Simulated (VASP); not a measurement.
# La (P6_3/mmc) in VASP: notebook

Runs on La. Level: PBE. Tasks: relaxation of cell and atoms.

All numbers are computed with VASP 6.6.1; they aren't measurements. Logs are shortened: lines on timing, memory, paths and dates and some standing lists are left out, and cuts for length are marked.

### Step 1. The cell of the first run

It takes space group P6_3/mmc (No. 194, hexagonal). The conventional cell has a = 2.907 Å, b = 2.907 Å, c = 4.901 Å, α = 90.00°, β = 90.00°, γ = 120.00°. Within 3.8 Å of La (site symmetry -6m2) lie 12 La at 2.91 to 2.97 Å.

### Step 2. Relaxation of cell and atoms, PBE, target pressure 65 GPa, at which the enthalpy is minimised

INCAR reads:

```
SYSTEM = La
ALGO = Normal
EDIFF = 1E-6
EDIFFG = -0.005
ENCUT = 600
GGA = PE
IBRION = 2
ISIF = 3
ISMEAR = -1
LASPH = .True.
LCHARG = .False.
LREAL = .False.
LWAVE = .False.
NELM = 60
NSW = 32
PREC = Accurate
PSTRESS = 650.0
SIGMA = 0.05
```

KPOINTS reads:

```
k-points
0
Gamma
  15 15 8
  0 0 0
```

POSCAR reads:

```
La
1.0
    2.9074164258      0.0000000000      0.0000000000
   -1.4537082129      2.5178964842      0.0000000000
    0.0000000000      0.0000000000      4.9006178784
La
2
Direct
    0.3333333333      0.6666666667      0.2500000000
    0.6666666667      0.3333333333      0.7500000000
```

Potentials or basis: VASP PAW PBE potentials, release 64 (La).

Run with:

```sh
$ cat potpaw_PBE.64/La/POTCAR > POTCAR
$ mpirun -np 1 vasp_std > vasp.out
```

OUTCAR:

```text
SYSTEM = La
   EDIFF = 1E-6
   EDIFFG = -0.005
   ENCUT = 600
   GGA = PE
   IBRION = 2
   ISIF = 3
   ISMEAR = -1
   LASPH = .True.
   LREAL = .False.
   NELM = 60
   NSW = 32
   PREC = Accurate
   PSTRESS = 650.0

 ion  position               nearest neighbor table
   1  0.333  0.667  0.250-   2 2.97   2 2.97   2 2.97   2 2.97   2 2.97   2 2.97
   2  0.667  0.333  0.750-   1 2.97   1 2.97   1 2.97   1 2.97   1 2.97   1 2.97

  LATTYP: Found a hexagonal cell.
 ALAT       =     2.9074164258
 C/A-ratio  =     1.6855576088

  Lattice vectors:

 A1 = (   2.9074164258,   0.0000000000,   0.0000000000)
 A2 = (  -1.4537082129,   2.5178964842,   0.0000000000)
 A3 = (   0.0000000000,   0.0000000000,   4.9006178784)

Analysis of symmetry for initial positions (statically):
=====================================================================
 Subroutine PRICEL returns:
 Original cell was already a primitive cell.

 Routine SETGRP: Setting up the symmetry group for a
 hexagonal supercell.

 Subroutine GETGRP returns: Found 24 space group operations
 (whereof 12 operations were pure point group operations)
 out of a pool of 24 trial point group operations.

The static configuration has the point symmetry D_3d.
 The point group associated with its full space group is D_6h.

Analysis of symmetry for dynamics (positions and initial velocities):
=====================================================================
 Subroutine PRICEL returns:
 Original cell was already a primitive cell.

 Routine SETGRP: Setting up the symmetry group for a
 hexagonal supercell.

 Subroutine GETGRP returns: Found 24 space group operations
 (whereof 12 operations were pure point group operations)
 out of a pool of 24 trial point group operations.

The dynamic configuration has the point symmetry D_3d.
 The point group associated with its full space group is D_6h.

 Subroutine INISYM returns: Found 24 space group operations
 (whereof 12 operations are pure point group operations),
 and found     1 'primitive' translations

----------------------------------------------------------------------------------------

                                     Primitive cell

  volume of cell :      35.8753

  direct lattice vectors                    reciprocal lattice vectors
     2.907416426  0.000000000  0.000000000     0.343947978  0.198578458  0.000000000
    -1.453708213  2.517896484  0.000000000     0.000000000  0.397156915  0.000000000
     0.000000000  0.000000000  4.900617878     0.000000000  0.000000000  0.204055902

  length of vectors
     2.907416426  2.907416426  4.900617878     0.397156915  0.397156915  0.204055902

  position of ions in fractional coordinates (direct lattice)
     0.333333333  0.666666667  0.250000000
     0.666666667  0.333333333  0.750000000

  ion indices of the primitive-cell ions
   primitive index   ion index
                 1           1
                 2           2

----------------------------------------------------------------------------------------

 KPOINTS: k-points

Automatic generation of k-mesh.
 Grid dimensions read from file:
 generate k-points for:   15   15    8

 Generating k-lattice:

  Cartesian coordinates                     Fractional coordinates (reciprocal lattice)
     0.022929865  0.013238564  0.000000000     0.066666667  0.000000000  0.000000000
     0.000000000  0.026477128  0.000000000     0.000000000  0.066666667  0.000000000
     0.000000000  0.000000000  0.025506988     0.000000000  0.000000000  0.125000000

  Length of vectors
     0.026477128  0.026477128  0.025506988

  Shift w.r.t. Gamma in fractional coordinates (k-lattice)
     0.000000000  0.000000000  0.000000000

 Subroutine IBZKPT returns following result:
 ===========================================

 Found    135 irreducible k-points:

 Following reciprocal coordinates:
            Coordinates               Weight
  0.000000  0.000000  0.000000      1.000000
  0.066667 -0.000000  0.000000      6.000000
  0.133333  0.000000  0.000000      6.000000
  0.200000  0.000000  0.000000      6.000000
  0.266667  0.000000  0.000000      6.000000
  0.333333  0.000000  0.000000      6.000000
[... 16 lines left out ...]
  0.333333  0.200000  0.000000     12.000000
  0.400000  0.200000  0.000000      6.000000
 [... further k-points ...]
   k-points           NKPTS =    135   k-points in BZ     NKDIM =    135   number of bands    NBANDS=     15
   number of dos      NEDOS =    301   number of ions     NIONS =      2
   total plane-waves  NPLWV =  23040
   dimension x,y,z NGX =    24 NGY =   24 NGZ =   40
   dimension x,y,z NGXF=    48 NGYF=   48 NGZF=   80
   ions per type =               2
   NGX,Y,Z   is equivalent  to a cutoff of  13.72, 13.72, 13.57 a.u.
   NGXF,Y,Z  is equivalent  to a cutoff of  27.45, 27.45, 27.14 a.u.
 SYSTEM =  La
   PREC   = accura    normal or accurate (medium, high low for compatibility)
   ISTART =      0    job   : 0-new  1-cont  2-samecut
   ICHARG =      2    charge: 1-file 2-atom 10-const
   ISPIN  =      1    spin polarized calculation?
   LNONCOLLINEAR =      F non collinear calculations
   LSORBIT =      F    spin-orbit coupling
   LASPH  =      T    aspherical Exc in radial PAW
   ENCUT  =  600.0 eV  44.10 Ry    6.64 a.u.   5.81  5.81  9.79*2*pi/ulx,y,z
   NELM   =     60;   NELMIN=  2; NELMDL= -5     # of ELM steps
   EDIFF  = 0.1E-05   stopping-criterion for ELM
   LREAL  =      F    real-space projection
   EDIFFG = -.5E-02   stopping-criterion for IOM
   NSW    =     32    number of steps for IOM
   IBRION =      2    ionic relax: 0-MD 1-quasi-New 2-CG
   NFREE  =      1    steps in history (QN), initial steepest desc. (CG)
   ISIF   =      3    stress and relaxation
   ISYM   =      2    0-nonsym 1-usesym 2-fastsym
   POTIM  = 0.5000    time-step for ionic-motion
   TEBEG  =    0.0;   TEEND  =   0.0 temperature during run
   PSTRESS=  650.0 pullay stress
   NELECT =      22.0000    total number of electrons
   NUPDOWN=      -1.0000    fix difference up-down
   EMIN   =  10.00;   EMAX   =-10.00  energy-range for DOS
   EFERMI =   0.00;   METHOD = LEGACY
   ISMEAR =    -1;   SIGMA  =   0.05  broadening in eV -4-tet -1-fermi 0-gaus
   EFERMI_NEDOS =   21; number of points for ismear=-14 and -15
   IALGO  =     38    algorithm
   IMIX   =      4    mixing-type and parameters
     AMIX     =   0.40;   BMIX     =  1.00
     AMIX_MAG =   1.60;   BMIX_MAG =  1.00
  volume/ion in A,a.u.               =      17.94       121.05
  Fermi-wavevector in a.u.,A,eV,Ry     =   1.390861  2.628346 26.320394  1.934494
  Thomas-Fermi vector in A             =   2.514755
   LORBIT       =      0    0 simple, 1 ext, 2 COOP (PROOUT), +10 PAW based schemes
   GGA     = PE    functional components
   LHFCALC =     F    Hartree Fock is set to
   AEXX    =    0.0000 exact exchange contribution
   IVDW    =     0    specifies the selected vdW correction
   LEPSILON=     F    determine dielectric tensor
   LRPA    =     F    only Hartree local field effects (RPA)
 conjugate gradient relaxation of ions
 non-spin polarized calculation
  energy-cutoff  :      600.00
  volume of cell :       35.88
 maximum number of plane-waves:      1210
 NGX is ok and might be reduce to    24

--------------------------------------- Ionic step        1  -------------------------------------------

 number of electron      22.0000002 magnetization

 Free energy of the ion-electron system (eV)
  ---------------------------------------------------
  ext. energy  EPLUGINS =         0.00000000
  ---------------------------------------------------
  free energy    TOTEN  =        -5.68243711 eV

  energy without entropy =       -5.67017560  energy(sigma->0) =       -5.67630635

------------------------ aborting loop because EDIFF is reached ----------------------------------------

  FORCE on cell =-STRESS in cart. coord.  units (eV):
  Direction    XX          YY          ZZ          XY          YZ          ZX
  --------------------------------------------------------------------------------------
  -------------------------------------------------------------------------------------
  Total       14.5627204     14.5627204     14.6090867      0.0000000     -0.0000000      0.0000000
  in kB      650.3649721    650.3649722    652.4356697      0.0000000     -0.0000000      0.0000000
  external PRESSURE =       1.0552047 kB  Pullay stress =     650.0000000 kB

 VOLUME and BASIS-vectors are now :
 -----------------------------------------------------------------------------
  energy-cutoff  :      600.00
  volume of cell :       35.88
      direct lattice vectors                 reciprocal lattice vectors
     2.907416426  0.000000000  0.000000000     0.343947978  0.198578458  0.000000000
    -1.453708213  2.517896484  0.000000000     0.000000000  0.397156915  0.000000000
     0.000000000  0.000000000  4.900617878     0.000000000  0.000000000  0.204055902
[... 122 lines left out ...]
  FREE ENERGIE OF THE ION-ELECTRON SYSTEM (eV)
  ---------------------------------------------------
  free  energy   TOTEN  =        -5.6846542338 eV

  energy  without entropy=       -5.6723504222  energy(sigma->0) =       -5.67850233

  enthalpy is  TOTEN    =         8.8721072237 eV   P V=       14.5567614575

--------------------------------------- Ionic step        5  -------------------------------------------

 number of electron      22.0000002 magnetization

 Free energy of the ion-electron system (eV)
  ---------------------------------------------------
  ext. energy  EPLUGINS =         0.00000000
  ---------------------------------------------------
  free energy    TOTEN  =        -5.68752396 eV

  energy without entropy =       -5.67522812  energy(sigma->0) =       -5.68137604

 E-fermi :  17.6580     XC(G=0): -12.9601

 val. band max:       17.6109413351   @ k =   0.0667  -0.0000   0.2500
 cond. band min:      17.6657025684   @ k =   0.4000   0.1333   0.2500
 fundamental gap:      0.0547612332
 Fermi energy:        17.6580356444

 k-point     1 :       0.0000    0.0000    0.0000
  band No.  band energies     occupation
      1     -16.5222      2.00000
      2     -14.5191      2.00000
      3      -2.7901      2.00000
      4       4.2517      2.00000
      5       4.2517      2.00000
      6       4.7832      2.00000
      7       5.1867      2.00000
      8       5.1867      2.00000
      9      15.5519      2.00000
     10      17.7539      0.25632
     11      18.0476      0.00083
     12      19.1173      0.00000
     13      19.1809      0.00000
     14      19.1809      0.00000
     15      19.4948      0.00000
[... 397 lines left out ...]
 k-point    24 :       0.4000    0.2000    0.0000
  band No.  band energies     occupation
      1     -13.9761      2.00000
      2     -13.4942      2.00000
      3      -1.8697      2.00000
      4      -0.7526      2.00000
      5       0.4629      2.00000
      6       0.7693      2.00000
      7       2.0520      2.00000
      8       2.2595      2.00000
      9      13.6858      2.00000
     10      16.5289      2.00000
     11      18.4721      0.00000
     12      19.1602      0.00000
     13      19.9165      0.00000
     14      20.0572      0.00000
     15      20.3960      0.00000

 [... further k-points ...]

------------------------ aborting loop because EDIFF is reached ----------------------------------------

  FORCE on cell =-STRESS in cart. coord.  units (eV):
  Direction    XX          YY          ZZ          XY          YZ          ZX
  --------------------------------------------------------------------------------------
  -------------------------------------------------------------------------------------
  Total       14.5597308     14.5597308     14.5544322      0.0000000     -0.0000000      0.0000000
  in kB      650.0047439    650.0047439    649.7681940      0.0000000     -0.0000000      0.0000000
  external PRESSURE =      -0.0741061 kB  Pullay stress =     650.0000000 kB

 VOLUME and BASIS-vectors are now :
 -----------------------------------------------------------------------------
  energy-cutoff  :      600.00
  volume of cell :       35.89
      direct lattice vectors                 reciprocal lattice vectors
     2.907278439  0.000000000 -0.000000000     0.343964302  0.198587883  0.000000000
    -1.453639220  2.517776984  0.000000000    -0.000000000  0.397175765  0.000000000
     0.000000000 -0.000000000  4.902792501     0.000000000 -0.000000000  0.203965393

 POSITION                                       TOTAL-FORCE (eV/Angst)
 -----------------------------------------------------------------------------------
     -0.00000      1.67852      1.22570         0.000000      0.000000      0.000000
      1.45364      0.83926      3.67709        -0.000000     -0.000000      0.000000
 -----------------------------------------------------------------------------------
    total drift:                                0.000000     -0.000000      0.000000

  FREE ENERGIE OF THE ION-ELECTRON SYSTEM (eV)
  ---------------------------------------------------
  free  energy   TOTEN  =        -5.6875239573 eV

  energy  without entropy=       -5.6752281200  energy(sigma->0) =       -5.68137604

  enthalpy is  TOTEN    =         8.8721005325 eV   P V=       14.5596244898

 reached required accuracy - stopping structural energy minimisation
```

It took 90 s on 1 thread of Intel Xeon 6975P-C (Granite Rapids), shared host; peak memory 0.25 GiB.

What came out:

```yaml
Free_energy: -5.6875 eV
Relaxed_volume: 17.94 Å³/atom
Relaxed_cell: a = 2.907 Å, b = 2.907 Å, c = 4.903 Å, α = 90.00°, β = 90.00°, γ = 120.00°
Space_group_after_relaxing_to_0.1_Å: P6_3/mmc (No. 194)
Energy_change_on_relaxing_the_run_minimises_the_enthalpy: -2.5 meV/atom
Ionic_steps: 5
Pressure_after_relaxing: 65.0 GPa
Band_gap_on_the_k_mesh: zero (bands 11 and 12 overlap by 4.00 eV)
```

The path:
| step | energy change (eV) | largest force (eV/Å) | pressure (GPa) | volume (Å³) |
| --- | --- | --- | --- | --- |
| 1 | 0.0000 | 0.0000 | 65.11 | 35.88 |
| 2 | -0.0248 | 0.0000 | 64.60 | 35.94 |
| 3 | -0.0067 | 0.0000 | 64.96 | 35.89 |
| 4 | -0.0022 | 0.0000 | 65.06 | 35.88 |
| 5 | -0.0051 | 0.0000 | 64.99 | 35.89 |

Final structure:
```
CELL_PARAMETERS angstrom
2.90728 0.00000 0.00000
-1.45364 2.51778 0.00000
0.00000 0.00000 4.90279
ATOMIC_POSITIONS crystal
La 0.33333 0.66667 0.25000
La 0.66667 0.33333 0.75000
```

Levels at points of the mesh, in eV from the Fermi level:
```tsv
k point	band 9	band 10	band 11	band 12	band 13	band 14
(0.00, 0.00, 0.00)	-2.11	0.10	0.39	1.46	1.52	1.52
(0.00, 0.00, 0.50)	-1.01	-1.01	0.93	0.93	1.63	1.63
```

Caveat: the cell is relaxed towards a set pressure, so the run minimises the enthalpy, not the energy; spin-orbit coupling is left out, which moves the levels of the heavy elements.

[end of part 1 of 2]

The gap in the log of VASP goes by the Fermi energy; the results here count the filled bands.